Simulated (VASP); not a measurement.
# GaN in VASP: further runs, part 2 of 2

VASP 6.6.1. Earlier steps stand in the parts before.

### Step 3. Single point, LDA

This run uses another cell than the first one.

The input, INCAR:

```
PREC     = Accurate       # precision mode
ENCUT    = 520            # plane-wave cutoff, eV
EDIFF    = 1E-6           # SCF threshold, eV
ISMEAR   = 0              # smearing method
SIGMA    = 0.02           # smearing width, eV
LREAL    = False          # projectors in reciprocal space
LASPH    = True           # aspherical terms in the spheres
NELM     = 120            # most SCF steps
ALGO     = Normal         # electronic algorithm
ISIF     = 2              # what is computed and relaxed
LWAVE    = False          # write WAVECAR
LCHARG   = False          # write CHGCAR
LDIPOL   = True         
IDIPOL   = 3            
DIPOL    = 0.5 0.5 0.500
NBANDS   = 16             # bands
GGA_COMPAT= False        
NELMDL   = -8
```

The input, KPOINTS:

```
Automatic mesh
0
Gamma
  12 12 1
```

The input, POSCAR:

```
GaN
1.0
    3.2210000000      0.0000000000      0.0000000000
   -1.6105000000      2.7894678256      0.0000000000
    0.0000000000      0.0000000000     28.0000000000
Ga N
1 1
Direct
    0.3333333333      0.6666666667      0.5153035714
    0.6666666667      0.3333333333      0.4846964286
```

Potentials or basis: VASP PAW LDA potentials, release 64 (Ga_d, N).

Run with:

```sh
cat potpaw_LDA.64/Ga_d/POTCAR potpaw_LDA.64/N/POTCAR > POTCAR
mpirun -np 1 vasp_std > vasp.out
```

OUTCAR:

```text
PREC = Accurate
   ENCUT = 520
   EDIFF = 1E-6
   ISMEAR = 0
   LREAL = False
   LASPH = True
   NELM = 120
   ISIF = 2
   NELMDL = -8

 ion  position               nearest neighbor table
   1  0.333  0.667  0.515-   2 2.05   2 2.05   2 2.05
   2  0.667  0.333  0.485-   1 2.05   1 2.05   1 2.05

  LATTYP: Found a hexagonal cell.
 ALAT       =     3.2210000000
 C/A-ratio  =     8.6929524992

  Lattice vectors:

 A1 = (   3.2210000000,   0.0000000000,   0.0000000000)
 A2 = (  -1.6105000000,   2.7894678256,   0.0000000000)
 A3 = (   0.0000000000,   0.0000000000,  28.0000000000)

Analysis of symmetry for initial positions (statically):
=====================================================================
 Subroutine PRICEL returns:
 Original cell was already a primitive cell.

 Routine SETGRP: Setting up the symmetry group for a
 hexagonal supercell.

 Subroutine GETGRP returns: Found  6 space group operations
 (whereof  6 operations were pure point group operations)
 out of a pool of 24 trial point group operations.

The static configuration has the point symmetry C_3v.

Analysis of symmetry for dynamics (positions and initial velocities):
=====================================================================
 Subroutine PRICEL returns:
 Original cell was already a primitive cell.

 Routine SETGRP: Setting up the symmetry group for a
 hexagonal supercell.

 Subroutine GETGRP returns: Found  6 space group operations
 (whereof  6 operations were pure point group operations)
 out of a pool of 24 trial point group operations.

The dynamic configuration has the point symmetry C_3v.

 Subroutine INISYM returns: Found  6 space group operations
 (whereof  6 operations are pure point group operations),
 and found     1 'primitive' translations

----------------------------------------------------------------------------------------

                                     Primitive cell

  volume of cell :     251.5765

  direct lattice vectors                    reciprocal lattice vectors
     3.221000000  0.000000000  0.000000000     0.310462589  0.179245659  0.000000000
    -1.610500000  2.789467826  0.000000000     0.000000000  0.358491319  0.000000000
     0.000000000  0.000000000 28.000000000     0.000000000  0.000000000  0.035714286

  length of vectors
     3.221000000  3.221000000 28.000000000     0.358491319  0.358491319  0.035714286

  position of ions in fractional coordinates (direct lattice)
     0.333333333  0.666666667  0.515303571
     0.666666667  0.333333333  0.484696429

  ion indices of the primitive-cell ions
   primitive index   ion index
                 1           1
                 2           2

----------------------------------------------------------------------------------------

 KPOINTS: Automatic mesh

Automatic generation of k-mesh.
 Grid dimensions read from file:
 generate k-points for:   12   12    1

 Generating k-lattice:

  Cartesian coordinates                     Fractional coordinates (reciprocal lattice)
     0.025871882  0.014937138  0.000000000     0.083333333  0.000000000  0.000000000
     0.000000000  0.029874277  0.000000000     0.000000000  0.083333333  0.000000000
     0.000000000  0.000000000  0.035714286     0.000000000  0.000000000  1.000000000

  Length of vectors
     0.029874277  0.029874277  0.035714286

  Shift w.r.t. Gamma in fractional coordinates (k-lattice)
     0.000000000  0.000000000  0.000000000

 Subroutine IBZKPT returns following result:
 ===========================================

 Found     19 irreducible k-points:

 Following reciprocal coordinates:
            Coordinates               Weight
  0.000000  0.000000  0.000000      1.000000
  0.083333 -0.000000  0.000000      6.000000
  0.166667  0.000000  0.000000      6.000000
  0.250000 -0.000000  0.000000      6.000000
  0.333333  0.000000  0.000000      6.000000
  0.416667 -0.000000  0.000000      6.000000
[... 11 lines left out ...]
  0.333333  0.250000  0.000000     12.000000
  0.333333  0.333333  0.000000      2.000000
   k-points           NKPTS =     19   k-points in BZ     NKDIM =     19   number of bands    NBANDS=     16
   number of dos      NEDOS =    301   number of ions     NIONS =      2
   total plane-waves  NPLWV = 120960
   dimension x,y,z NGX =    24 NGY =   24 NGZ =  210
   dimension x,y,z NGXF=    48 NGYF=   48 NGZF=  420
   ions per type =               1   1
   NGX,Y,Z   is equivalent  to a cutoff of  12.39, 12.39, 12.47 a.u.
   NGXF,Y,Z  is equivalent  to a cutoff of  24.77, 24.77, 24.94 a.u.
 SYSTEM =  unknown system
   PREC   = accura    normal or accurate (medium, high low for compatibility)
   ISTART =      0    job   : 0-new  1-cont  2-samecut
   ICHARG =      2    charge: 1-file 2-atom 10-const
   ISPIN  =      1    spin polarized calculation?
   LNONCOLLINEAR =      F non collinear calculations
   LSORBIT =      F    spin-orbit coupling
   LASPH  =      T    aspherical Exc in radial PAW
   ENCUT  =  520.0 eV  38.22 Ry    6.18 a.u.   5.99  5.99 52.06*2*pi/ulx,y,z
   NELM   =    120;   NELMIN=  2; NELMDL= -8     # of ELM steps
   EDIFF  = 0.1E-05   stopping-criterion for ELM
   LREAL  =      F    real-space projection
   EDIFFG = 0.1E-04   stopping-criterion for IOM
   NSW    =      0    number of steps for IOM
   IBRION =     -1    ionic relax: 0-MD 1-quasi-New 2-CG
   NFREE  =      0    steps in history (QN), initial steepest desc. (CG)
   ISIF   =      2    stress and relaxation
   ISYM   =      2    0-nonsym 1-usesym 2-fastsym
   POTIM  = 0.5000    time-step for ionic-motion
   TEBEG  =    0.0;   TEEND  =   0.0 temperature during run
   PSTRESS=    0.0 pullay stress
   NELECT =      18.0000    total number of electrons
   NUPDOWN=      -1.0000    fix difference up-down
   EMIN   =  10.00;   EMAX   =-10.00  energy-range for DOS
   EFERMI =   0.00;   METHOD = LEGACY
   ISMEAR =     0;   SIGMA  =   0.02  broadening in eV -4-tet -1-fermi 0-gaus
   EFERMI_NEDOS =   21; number of points for ismear=-14 and -15
   IALGO  =     38    algorithm
   IMIX   =      4    mixing-type and parameters
     AMIX     =   0.40;   BMIX     =  1.00
     AMIX_MAG =   1.60;   BMIX_MAG =  1.00
  volume/ion in A,a.u.               =     125.79       848.86
  Fermi-wavevector in a.u.,A,eV,Ry     =   0.679635  1.284324  6.284579  0.461904
  Thomas-Fermi vector in A             =   1.757890
   LORBIT       =      0    0 simple, 1 ext, 2 COOP (PROOUT), +10 PAW based schemes
   GGA     = CA    functional components
   LHFCALC =     F    Hartree Fock is set to
   AEXX    =    0.0000 exact exchange contribution
   IVDW    =     0    specifies the selected vdW correction
   LEPSILON=     F    determine dielectric tensor
   LRPA    =     F    only Hartree local field effects (RPA)
 non-spin polarized calculation
 Gauss-broadening in eV      SIGMA  =   0.02
  energy-cutoff  :      520.00
  volume of cell :      251.58
 maximum number of plane-waves:      6852
 NGX is ok and might be reduce to    24
   NGX = 11   NGY = 11   NGZ =105

 dipolmoment           0.000000      0.000000      0.000000 electrons x Angstroem

 number of electron      17.9999987 magnetization

 dipolmoment           0.000000      0.000000     -0.181797 electrons x Angstroem

 Free energy of the ion-electron system (eV)
  ---------------------------------------------------
  ext. energy  EPLUGINS =         0.00000000
  ---------------------------------------------------
  free energy    TOTEN  =       -11.02597042 eV

  energy without entropy =      -11.02597042  energy(sigma->0) =      -11.02597042

 E-fermi :  -4.2682     XC(G=0):  -1.7275

 val. band max:       -4.3747026461   @ k =   0.0000   0.0000   0.0000
 cond. band min:      -3.8622154552   @ k =   0.0000   0.0000   0.0000
 fundamental gap:      0.5124871909
 Fermi energy:        -4.2682099144

 k-point     1 :       0.0000    0.0000    0.0000
  band No.  band energies     occupation
      1     -18.8912      2.00000
      2     -18.3769      2.00000
      3     -18.3769      2.00000
      4     -18.2701      2.00000
      5     -18.2701      2.00000
      6     -17.7416      2.00000
[... 338 lines left out ...]
      3     -18.3500      2.00000
      4     -18.2883      2.00000
      5     -18.2031      2.00000
      6     -15.6904      2.00000
[... 8 lines left out ...]
     15       5.5010      0.00000
     16       5.5610      0.00000

------------------------ aborting loop because EDIFF is reached ----------------------------------------

 vacuum level on the upper side and lower side of the slab       (xc-potential included)        -1.803         1.788

  FORCE on cell =-STRESS in cart. coord.  units (eV):
  Direction    XX          YY          ZZ          XY          YZ          ZX
  --------------------------------------------------------------------------------------
  -------------------------------------------------------------------------------------
  Total       -2.9715160     -2.9715160     -4.0636434      0.0000000      0.0000000      0.0000000
  in kB      -18.9242443    -18.9242443    -25.8795103      0.0000000      0.0000000      0.0000000
  external PRESSURE =     -21.2426663 kB  Pullay stress =       0.0000000 kB

 VOLUME and BASIS-vectors are now :
 -----------------------------------------------------------------------------
  energy-cutoff  :      520.00
  volume of cell :      251.58
      direct lattice vectors                 reciprocal lattice vectors
     3.221000000  0.000000000  0.000000000     0.310462589  0.179245659  0.000000000
    -1.610500000  2.789467826  0.000000000     0.000000000  0.358491319  0.000000000
     0.000000000  0.000000000 28.000000000     0.000000000  0.000000000  0.035714286

 POSITION                                       TOTAL-FORCE (eV/Angst)
 -----------------------------------------------------------------------------------
     -0.00000      1.85965     14.42850         0.000000      0.000000     -4.738493
      1.61050      0.92982     13.57150        -0.000000     -0.000000      4.738493
 -----------------------------------------------------------------------------------
    total drift:                                0.000000     -0.000000     -0.000184

  FREE ENERGIE OF THE ION-ELECTRON SYSTEM (eV)
  ---------------------------------------------------
  free  energy   TOTEN  =       -11.0259704246 eV

  energy  without entropy=      -11.0259704246  energy(sigma->0) =      -11.02597042

 vacuum level on the upper side and lower side of the slab        -0.917         2.784
```

Wall time 2.3 min (1 thread of Intel Xeon 8481C, shared host); peak memory 0.3 GiB.

What came out:

```yaml
Free_energy: -11.0260 eV
Largest_force: 4.738 eV/Å
Band_gap_on_the_k_mesh: 0.51 eV
```

Forces on the atoms (eV/Å):
```
Ga   0.000  0.000 -4.738
N    0.000  0.000  4.738
```

Levels at points of the mesh, in eV from the valence-band top:
```tsv
k point	band 5	band 6	band 7	band 8	band 9	band 10	band 11	band 12	band 13	band 14
(0.00, 0.00, 0.00)	-13.90	-13.37	-4.47	0.00	0.00	0.51	3.19	3.81	4.54	5.47
(0.50, 0.00, 0.00)	-13.77	-11.62	-5.50	-1.57	-1.18	1.19	3.83	7.04	7.93	8.47
```

Caveat: semilocal functionals underestimate gaps, and a narrow one can read as zero.
